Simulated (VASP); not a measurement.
# Ga2SnO (P-6m2) in VASP: single point with PBE

Aim: the single point of Ga2SnO with PBE.

All numbers are computed with VASP 6.6.1; they aren't measurements. Logs are shortened: lines on timing, memory, paths and dates and some standing lists are left out, and cuts for length are marked.

**1. The cell of the first run**

It takes space group P-6m2 (No. 187, hexagonal). The conventional cell has a = 3.232 Å, b = 3.232 Å, c = 8.761 Å, α = 90.00°, β = 90.00°, γ = 120.00°. Ga (site symmetry 3m) has 3 O at 2.34 Å and 1 Ga at 2.81 Å and 1 Sn at 2.97 Å within 3.1 Å. Within 3.9 Å of Sn (site symmetry -6m2) lie 2 Ga at 2.97 Å and 6 Sn at 3.23 Å. O (site symmetry -6m2) has 6 Ga at 2.34 Å within 3.1 Å.

The cell was generated, and may not be a known phase.

**2. Single point, PBE**

INCAR

```
SYSTEM = Ga2SnO
  PREC = Accurate
  ENCUT = 600
  EDIFF = 1E-6
  ISMEAR = 0
  SIGMA = 0.15
  LREAL = .False.
  LASPH = .True.
  NELM = 120
  ALGO = Normal
  ISIF = 2
  LWAVE = .False.
  LCHARG = .False.
  GGA = PE
  NBANDS = 31
  GGA_COMPAT = .False.
```

KPOINTS

```
regular mesh
0
Gamma
  5 5 2
  0 0 0
```

POSCAR

```
Ga2SnO
1.0
    3.2320548416      0.0000000030      0.0000000000
   -1.6160274234      2.7990415978      0.0000000000
    0.0000000000      0.0000000000      8.7613732058
Ga Sn O
2 1 1
Direct
    0.3333333333      0.6666666667      0.6605143750
    0.3333333333      0.6666666667      0.3394856250
    0.3333333333      0.6666666667      0.0000000000
    0.6666666667      0.3333333333      0.5000000000
```

Potentials or basis: VASP PAW PBE potentials, release 64 (Ga_d, Sn_d, O).

The run is started by

```
> cat potpaw_PBE.64/Ga_d/POTCAR potpaw_PBE.64/Sn_d/POTCAR potpaw_PBE.64/O/POTCAR > POTCAR
> mpirun -np 1 vasp_std > vasp.out
```

OUTCAR:

```text
SYSTEM = Ga2SnO
   PREC = Accurate
   ENCUT = 600
   EDIFF = 1E-6
   ISMEAR = 0
   LREAL = .False.
   LASPH = .True.
   NELM = 120
   ISIF = 2
   GGA = PE

 ion  position               nearest neighbor table
   1  0.333  0.667  0.661-   4 2.34   4 2.34   4 2.34   2 2.81   3 2.97
   2  0.333  0.667  0.339-   4 2.34   4 2.34   4 2.34   1 2.81   3 2.97
   3  0.333  0.667  0.000-   1 2.97   2 2.97
   4  0.667  0.333  0.500-   1 2.34   2 2.34   1 2.34   2 2.34   1 2.34   2 2.34

  LATTYP: Found a hexagonal cell.
 ALAT       =     3.2320548416
 C/A-ratio  =     2.7107749203

  Lattice vectors:

 A1 = (   3.2320548416,   0.0000000030,   0.0000000000)
 A2 = (  -1.6160274234,   2.7990415978,   0.0000000000)
 A3 = (   0.0000000000,   0.0000000000,   8.7613732058)

Analysis of symmetry for initial positions (statically):
=====================================================================
 Subroutine PRICEL returns:
 Original cell was already a primitive cell.

 Routine SETGRP: Setting up the symmetry group for a
 hexagonal supercell.

 Subroutine GETGRP returns: Found 12 space group operations
 (whereof 12 operations were pure point group operations)
 out of a pool of 24 trial point group operations.

The static configuration has the point symmetry D_3h.

Analysis of symmetry for dynamics (positions and initial velocities):
=====================================================================
 Subroutine PRICEL returns:
 Original cell was already a primitive cell.

 Routine SETGRP: Setting up the symmetry group for a
 hexagonal supercell.

 Subroutine GETGRP returns: Found 12 space group operations
 (whereof 12 operations were pure point group operations)
 out of a pool of 24 trial point group operations.

The dynamic configuration has the point symmetry D_3h.

 Subroutine INISYM returns: Found 12 space group operations
 (whereof 12 operations are pure point group operations),
 and found     1 'primitive' translations

----------------------------------------------------------------------------------------

                                     Primitive cell

  volume of cell :      79.2611

  direct lattice vectors                    reciprocal lattice vectors
     3.232054842  0.000000003  0.000000000     0.309400690  0.178632572  0.000000000
    -1.616027423  2.799041598  0.000000000    -0.000000000  0.357265144  0.000000000
     0.000000000  0.000000000  8.761373206     0.000000000  0.000000000  0.114137359

  length of vectors
     3.232054842  3.232054842  8.761373206     0.357265144  0.357265144  0.114137359

  position of ions in fractional coordinates (direct lattice)
     0.333333333  0.666666667  0.660514375
     0.333333333  0.666666667  0.339485625
     0.333333333  0.666666667  0.000000000
     0.666666667  0.333333333  0.500000000

  ion indices of the primitive-cell ions
   primitive index   ion index
                 1           1
                 2           2
                 3           3
                 4           4

----------------------------------------------------------------------------------------

 KPOINTS: regular mesh

Automatic generation of k-mesh.
 Grid dimensions read from file:
 generate k-points for:    5    5    2

 Generating k-lattice:

  Cartesian coordinates                     Fractional coordinates (reciprocal lattice)
     0.061880138  0.035726514  0.000000000     0.200000000  0.000000000  0.000000000
    -0.000000000  0.071453029  0.000000000     0.000000000  0.200000000  0.000000000
     0.000000000  0.000000000  0.057068680     0.000000000  0.000000000  0.500000000

  Length of vectors
     0.071453029  0.071453029  0.057068680

  Shift w.r.t. Gamma in fractional coordinates (k-lattice)
     0.000000000  0.000000000  0.000000000

 Subroutine IBZKPT returns following result:
 ===========================================

 Found     10 irreducible k-points:

 Following reciprocal coordinates:
            Coordinates               Weight
  0.000000  0.000000  0.000000      1.000000
  0.200000  0.000000  0.000000      6.000000
  0.400000  0.000000  0.000000      6.000000
  0.200000  0.200000  0.000000      6.000000
  0.400000  0.200000  0.000000      6.000000
  0.000000  0.000000  0.500000      1.000000
  0.200000  0.000000  0.500000      6.000000
  0.400000  0.000000  0.500000      6.000000
  0.200000  0.200000  0.500000      6.000000
  0.400000  0.200000  0.500000      6.000000
   k-points           NKPTS =     10   k-points in BZ     NKDIM =     10   number of bands    NBANDS=     31
   number of dos      NEDOS =    301   number of ions     NIONS =      4
   total plane-waves  NPLWV =  54880
   dimension x,y,z NGX =    28 NGY =   28 NGZ =   70
   dimension x,y,z NGXF=    56 NGYF=   56 NGZF=  140
   ions per type =               2   1   1
   NGX,Y,Z   is equivalent  to a cutoff of  14.40, 14.40, 13.28 a.u.
   NGXF,Y,Z  is equivalent  to a cutoff of  28.80, 28.80, 26.56 a.u.
 SYSTEM =  Ga2SnO
   PREC   = accura    normal or accurate (medium, high low for compatibility)
   ISTART =      0    job   : 0-new  1-cont  2-samecut
   ICHARG =      2    charge: 1-file 2-atom 10-const
   ISPIN  =      1    spin polarized calculation?
   LNONCOLLINEAR =      F non collinear calculations
   LSORBIT =      F    spin-orbit coupling
   LASPH  =      T    aspherical Exc in radial PAW
   ENCUT  =  600.0 eV  44.10 Ry    6.64 a.u.   6.46  6.46 17.50*2*pi/ulx,y,z
   NELM   =    120;   NELMIN=  2; NELMDL= -5     # of ELM steps
   EDIFF  = 0.1E-05   stopping-criterion for ELM
   LREAL  =      F    real-space projection
   EDIFFG = 0.1E-04   stopping-criterion for IOM
   NSW    =      0    number of steps for IOM
   IBRION =     -1    ionic relax: 0-MD 1-quasi-New 2-CG
   NFREE  =      0    steps in history (QN), initial steepest desc. (CG)
   ISIF   =      2    stress and relaxation
   ISYM   =      2    0-nonsym 1-usesym 2-fastsym
   POTIM  = 0.5000    time-step for ionic-motion
   TEBEG  =    0.0;   TEEND  =   0.0 temperature during run
   PSTRESS=    0.0 pullay stress
   NELECT =      46.0000    total number of electrons
   NUPDOWN=      -1.0000    fix difference up-down
   EMIN   =  10.00;   EMAX   =-10.00  energy-range for DOS
   EFERMI =   0.00;   METHOD = LEGACY
   ISMEAR =     0;   SIGMA  =   0.15  broadening in eV -4-tet -1-fermi 0-gaus
   EFERMI_NEDOS =   21; number of points for ismear=-14 and -15
   IALGO  =     38    algorithm
   IMIX   =      4    mixing-type and parameters
     AMIX     =   0.40;   BMIX     =  1.00
     AMIX_MAG =   1.60;   BMIX_MAG =  1.00
  volume/ion in A,a.u.               =      19.82       133.72
  Fermi-wavevector in a.u.,A,eV,Ry     =   1.365549  2.580514 25.371119  1.864725
  Thomas-Fermi vector in A             =   2.491768
   LORBIT       =      0    0 simple, 1 ext, 2 COOP (PROOUT), +10 PAW based schemes
   GGA     = PE    functional components
   LHFCALC =     F    Hartree Fock is set to
   AEXX    =    0.0000 exact exchange contribution
   IVDW    =     0    specifies the selected vdW correction
   LEPSILON=     F    determine dielectric tensor
   LRPA    =     F    only Hartree local field effects (RPA)
 non-spin polarized calculation
 Gauss-broadening in eV      SIGMA  =   0.15
  energy-cutoff  :      600.00
  volume of cell :       79.26
 maximum number of plane-waves:      2663
 NGX is ok and might be reduce to    28
   NGX = 13   NGY = 13   NGZ = 35

 number of electron      46.0000007 magnetization

 Free energy of the ion-electron system (eV)
  ---------------------------------------------------
  ext. energy  EPLUGINS =         0.00000000
  ---------------------------------------------------
  free energy    TOTEN  =       -15.98669465 eV

  energy without entropy =      -15.94841834  energy(sigma->0) =      -15.96755650

 E-fermi :   5.8308     XC(G=0): -10.2822

 val. band max:        5.7587933761   @ k =   0.2000   0.2000   0.5000
 cond. band min:       5.8678249751   @ k =   0.4000   0.2000   0.5000
 fundamental gap:      0.1090315989
 Fermi energy:         5.8307939786

 k-point     1 :       0.0000    0.0000    0.0000
  band No.  band energies     occupation
      1     -15.9232      2.00000
      2     -15.8810      2.00000
      3     -15.8810      2.00000
      4     -15.7616      2.00000
      5     -15.7616      2.00000
      6     -13.5908      2.00000
[... 23 lines left out ...]
     30      14.7315      0.00000
     31      14.7315      0.00000

 k-point     2 :       0.2000    0.0000    0.0000
  band No.  band energies     occupation
      1     -15.9180      2.00000
      2     -15.8549      2.00000
      3     -15.8115      2.00000
      4     -15.7977      2.00000
      5     -15.7699      2.00000
      6     -13.4212      2.00000
[... 23 lines left out ...]
     30      13.8530      0.00000
     31      14.3562      0.00000

 k-point     3 :       0.4000    0.0000    0.0000
  band No.  band energies     occupation
      1     -15.9569      2.00000
      2     -15.8550      2.00000
      3     -15.7834      2.00000
      4     -15.7679      2.00000
      5     -15.6968      2.00000
      6     -13.1351      2.00000
[... 23 lines left out ...]
     30      12.7530      0.00000
     31      13.1869      0.00000

 k-point     4 :       0.2000    0.2000    0.0000
  band No.  band energies     occupation
      1     -15.8810      2.00000
      2     -15.8493      2.00000
      3     -15.8348      2.00000
      4     -15.7903      2.00000
      5     -15.7237      2.00000
      6     -13.1920      2.00000
[... 23 lines left out ...]
     30      11.1080      0.00000
     31      14.1187      0.00000

 k-point     5 :       0.4000    0.2000    0.0000
  band No.  band energies     occupation
      1     -15.8848      2.00000
      2     -15.8522      2.00000
      3     -15.8081      2.00000
      4     -15.7649      2.00000
      5     -15.7250      2.00000
      6     -13.0471      2.00000
[... 23 lines left out ...]
     30      10.6332      0.00000
     31      12.6010      0.00000

 k-point     6 :       0.0000    0.0000    0.5000
  band No.  band energies     occupation
      1     -15.9231      2.00000
      2     -15.8810      2.00000
      3     -15.8810      2.00000
      4     -15.7616      2.00000
      5     -15.7616      2.00000
      6     -13.5909      2.00000
[... 23 lines left out ...]
     30      15.5611      0.00000
     31      15.5611      0.00000

 k-point     7 :       0.2000    0.0000    0.5000
  band No.  band energies     occupation
      1     -15.9179      2.00000
      2     -15.8549      2.00000
      3     -15.8115      2.00000
      4     -15.7977      2.00000
      5     -15.7699      2.00000
      6     -13.4212      2.00000
[... 23 lines left out ...]
     30      13.1868      0.00000
     31      13.9511      0.00000

 k-point     8 :       0.4000    0.0000    0.5000
  band No.  band energies     occupation
      1     -15.9569      2.00000
      2     -15.8550      2.00000
      3     -15.7834      2.00000
      4     -15.7679      2.00000
      5     -15.6968      2.00000
      6     -13.1352      2.00000
[... 23 lines left out ...]
     30      12.4272      0.00000
     31      12.5255      0.00000

 k-point     9 :       0.2000    0.2000    0.5000
  band No.  band energies     occupation
      1     -15.8810      2.00000
      2     -15.8493      2.00000
      3     -15.8348      2.00000
      4     -15.7903      2.00000
      5     -15.7237      2.00000
      6     -13.1921      2.00000
[... 23 lines left out ...]
     30      11.5731      0.00000
     31      12.8040      0.00000

 k-point    10 :       0.4000    0.2000    0.5000
  band No.  band energies     occupation
      1     -15.8848      2.00000
      2     -15.8522      2.00000
      3     -15.8081      2.00000
      4     -15.7649      2.00000
      5     -15.7250      2.00000
      6     -13.0471      2.00000
[... 23 lines left out ...]
     30      11.7911      0.00000
     31      12.8465      0.00000

------------------------ aborting loop because EDIFF is reached ----------------------------------------

  FORCE on cell =-STRESS in cart. coord.  units (eV):
  Direction    XX          YY          ZZ          XY          YZ          ZX
  --------------------------------------------------------------------------------------
  -------------------------------------------------------------------------------------
  Total        0.0354273      0.0354273      0.1072994     -0.0000000      0.0000000      0.0000000
  in kB        0.7161237      0.7161237      2.1689407     -0.0000000      0.0000000      0.0000000
  external PRESSURE =       1.2003961 kB  Pullay stress =       0.0000000 kB

 VOLUME and BASIS-vectors are now :
 -----------------------------------------------------------------------------
  energy-cutoff  :      600.00
  volume of cell :       79.26
      direct lattice vectors                 reciprocal lattice vectors
     3.232054842  0.000000003  0.000000000     0.309400690  0.178632572  0.000000000
    -1.616027423  2.799041598  0.000000000    -0.000000000  0.357265144  0.000000000
     0.000000000  0.000000000  8.761373206     0.000000000  0.000000000  0.114137359

 POSITION                                       TOTAL-FORCE (eV/Angst)
 -----------------------------------------------------------------------------------
     -0.00000      1.86603      5.78701         0.000000      0.000000      0.025955
     -0.00000      1.86603      2.97436         0.000000     -0.000000     -0.025955
     -0.00000      1.86603      0.00000        -0.000000     -0.000000      0.000000
      1.61603      0.93301      4.38069        -0.000000      0.000000      0.000000
 -----------------------------------------------------------------------------------
    total drift:                                0.000002     -0.000001     -0.000000

  FREE ENERGIE OF THE ION-ELECTRON SYSTEM (eV)
  ---------------------------------------------------
  free  energy   TOTEN  =       -15.9866946545 eV

  energy  without entropy=      -15.9484183443  energy(sigma->0) =      -15.96755650
```

Run time: 28 s. Hardware: 1 thread of Intel Xeon 8481C, shared host; peak memory 0.23 GiB.

Results:

* Free energy: -15.9867 eV
* Pressure: 0.1 GPa
* Largest force: 0.026 eV/Å
* Band gap on the k mesh: zero (bands 23 and 24 overlap by 1.05 eV)

Forces in eV/Å, atoms in the order of the input:
```
Ga   0.000  0.000  0.026
Ga   0.000  0.000 -0.026
Sn   0.000  0.000  0.000
O    0.000  0.000  0.000
```

Caveat: the k points lie up to 0.45 Å⁻¹ apart, too coarse for converged energies and pressures of a metal; spin-orbit coupling is left out, which moves the levels of the heavy elements.

The gap in the log of VASP goes by the Fermi energy; the results here count the filled bands.